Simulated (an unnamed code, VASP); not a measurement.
Two plane-wave programs on Ge

```xyz
4
Lattice="4.0123 0.0000 0.0000 -2.0061 3.4747 0.0000 0.0000 0.0000 20.0950" Properties=species:S:1:pos:R:3 pbc="T T T"
Ge    0.0000    1.1582    7.9895
Ge    0.0000    3.4747    8.7204
Ge    0.0000    3.4747   11.3746
Ge    2.0061    2.3165   12.1055
```

Alike in both runs: task single point; functional r2SCAN; k mesh 9 × 9 × 1; occupations fermi-dirac, width 0.02 eV; no spin polarisation.

|  | VASP | unnamed code |
| --- | --- | --- |
| version | VASP 6.6.1 | unnamed code |
| potentials or method | VASP PAW PBE potentials, release 64 (Ge_d) | PAW with the unnamed code's default frozen-core files, scalar-relativistic |
| plane-wave cutoff (eV) | 520 | 500 |
| valence electrons in the cell | 56 | 56 |

VASP gave:

| Quantity | Value |
| --- | --- |
| rms of the force components (eV/Å) | 0.008 |

Task: Estimate the unnamed code's values.

Result: rms of the force components (eV/Å): 0.001.

VASP's potentials were made for PBE, not for r2SCAN. Atom by atom the forces differ by 0.009 eV/Å (rms over components). The functional is the same, so the differences come from potentials, cutoffs and numerics. The unnamed code's warnings: structure snapped to symmetry, xc potential rough in thin density.

How long it took:

|  | VASP | unnamed code |
| --- | --- | --- |
| wall time | not given | 93 s |
| run on | 1 core | 1 thread |
| processor | Intel Xeon Platinum 8259CL (Skylake/Cascade Lake) | Intel Xeon Platinum 8488C (Sapphire Rapids) |
| launch command | `mpirun -np 1 vasp_std > vasp.out` | `dft run input.yaml --threads 1 --pin off --max-ram 3584MiB --backend cpu --events-out ev --progress --plain --runs-dir out` |

Each run was timed once on a host shared with other jobs, which can slow it. A run may also have computed things that aren't shown. The unnamed code was a development build.
